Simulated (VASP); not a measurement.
Wanted: the native input for a VASP 6.6.1 run.

```
Task                   : relaxation of cell and atoms
Functional             : LDA
Potentials or basis    : VASP PAW LDA potentials, release 64 (Cd, S)
Cutoff                 : 600 eV
k mesh                 : 6 × 6 × 4
Occupations            : gaussian, width 0.01 eV
Spin                   : no spin polarisation
Target pressure        : 7 GPa
Dipole correction      : no
Further INCAR settings : ALGO = Normal; EDIFF = 1e-06; IBRION = 2; EDIFFG = -0.002; NSW = 100; ISIF = 3
```

The structure of CdS lies in POSCAR:

```
CdS
1.0
    4.0734310710      0.0000000000      0.0000000000
   -2.0367155355      3.5276947880      0.0000000000
    0.0000000000      0.0000000000      6.6387229114
Cd S
2 2
Direct
    0.3333333333      0.6666666667     -0.0005218333
    0.6666666667      0.3333333333      0.4994781667
    0.3333333333      0.6666666667      0.3755218333
    0.6666666667      0.3333333333      0.8755218333
```

The input as run:

INCAR

```
ALGO = Normal ; EDIFF = 1E-6
EDIFFG = -0.002 ; ENCUT = 600
GGA = CA ; IBRION = 2
ISIF = 3 ; ISMEAR = 0
LASPH = True ; LCHARG = False
LREAL = False ; LWAVE = False
NELM = 80 ; NSW = 100
PREC = Accurate ; PSTRESS = 70.0
SIGMA = 0.01
```

KPOINTS

```
k-points
0
Gamma
  6 6 4
```

Potentials or basis: VASP PAW LDA potentials, release 64 (Cd, S).

Run with:

```bash
$ cat potpaw_LDA.64/Cd/POTCAR potpaw_LDA.64/S/POTCAR > POTCAR
$ mpirun -np 1 vasp_std > vasp.out
```

It gave:

* Relaxed volume: 22.07 Å³/atom
* Relaxed cell: a = 3.966 Å, b = 3.966 Å, c = 6.483 Å, α = 90.00°, β = 90.00°, γ = 120.00°
* Space group after relaxing (to 0.1 Å): P6_3mc (No. 186)
* Energy change on relaxing (the run minimises the enthalpy): +39.2 meV/atom
* Ionic steps: 17
* Pressure after relaxing: 7.0 GPa
* Band gap on the k mesh: 1.22 eV

Caveat: the cell is relaxed towards a set pressure, so the run minimises the enthalpy, not the energy.

It took 2.8 min on 1 thread of Intel(R) Xeon(R) 6975P-C (Granite Rapids), on a shared host, peak memory 0.24 GiB.
